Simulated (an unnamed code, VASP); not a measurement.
# One calculation of MgSe, two programs

```
Mg Se
1.0
     0.01835    2.94675    2.92840
     2.94675    0.01835    2.92840
     2.96510    2.96510    0.00000
Mg Se
1 1
Direct
  0.00123 0.00123 0.99877
  0.24877 0.24877 0.25123
```

Change from the starting cell: strained cell.

Alike in both runs: functional LDA; k mesh 6 × 6 × 6; occupations gaussian, width 0.02 eV; no spin polarisation.

The unnamed code relaxed the structure, and its values are those at the end. VASP's run is a single point on that final structure, the one shown.

```csv
,VASP,unnamed code
version,VASP 6.6.1,unnamed code
potentials or method,"VASP PAW LDA potentials, release 64 (Mg, Se), cutoff 600 eV","scalar-relativistic, plane waves, PAW"
valence electrons in the cell,8,26
```

|  | VASP | unnamed code | unnamed code less VASP |
| --- | --- | --- | --- |
| gap on the k mesh at the Fermi level (eV) | 2.51 | 2.49 | -0.019 |
| least direct gap on the mesh (eV) | 2.51 | 2.49 | -0.019 |
| pressure (GPa) | -0.4 | -0.2 | +0.15 |

LDA's correlation is that of Perdew and Zunger in VASP and of Perdew and Wang (1992) in the unnamed code. VASP's potentials hold 8 valence electrons a cell and the unnamed code's 26, so a difference there can come from the potentials and not from the codes. The unnamed code's warnings: stress scf threshold loose.

How long it took:

|  | unnamed code | VASP |
| --- | --- | --- |
| wall time | 6.6 s | not given |
| run on | 4 threads | 1 core |
| processor | Arm Neoverse N1 | AMD EPYC 9R45 (Zen 5) |
| launch command | `dft run input.yaml --threads 4 --pin off --max-ram 8192MiB --backend cpu --events-out ev --progress --plain --runs-dir out` | `mpirun -np 1 vasp_std > vasp.out` |

Each run was timed once on a host shared with other jobs, which can slow it. The unnamed code's time covers its whole relaxation, of 4 steps. The unnamed code was a development build.
